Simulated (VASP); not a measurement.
Ni, 8 atoms in the cell. The structure is cubic, space group Pm-3n (No. 223). The conventional cell has a = 4.493 Å, b = 4.493 Å, c = 4.493 Å, α = 90.00°, β = 90.00°, γ = 90.00°. Within 3.3 Å of Ni (site symmetry m-3) lie 12 Ni at 2.51 Å. Within 3.0 Å of Ni (site symmetry -4m2) lie 14 Ni at 2.25 to 2.75 Å. 

- Program: VASP 6.6.1
- Task: single point
- Functional: revPBE
- Potentials or basis: VASP PAW PBE potentials, release 64 (Ni)
- Cutoff: 520 eV
- k mesh: 8 × 8 × 8
- Occupations: fermi-dirac, width 0.1 eV
- Spin: no spin polarisation
- Dipole correction: no
- Further INCAR settings: ALGO = Normal; EDIFF = 1e-06; NBANDS = 50

Potentials or basis: VASP PAW PBE potentials, release 64 (Ni).

Launch:

```sh
$ cat potpaw_PBE.64/Ni/POTCAR > POTCAR
$ mpirun -np 1 vasp_std > vasp.out
```

Hardware: 1 thread of Intel Xeon 8481C, on a shared host.

Q: How long does it take, and how much memory?

A: It took 2.9 min on 1 thread of Intel Xeon 8481C, on a shared host, peak memory 0.26 GiB. Counts: scf iterations 16, k points 35.
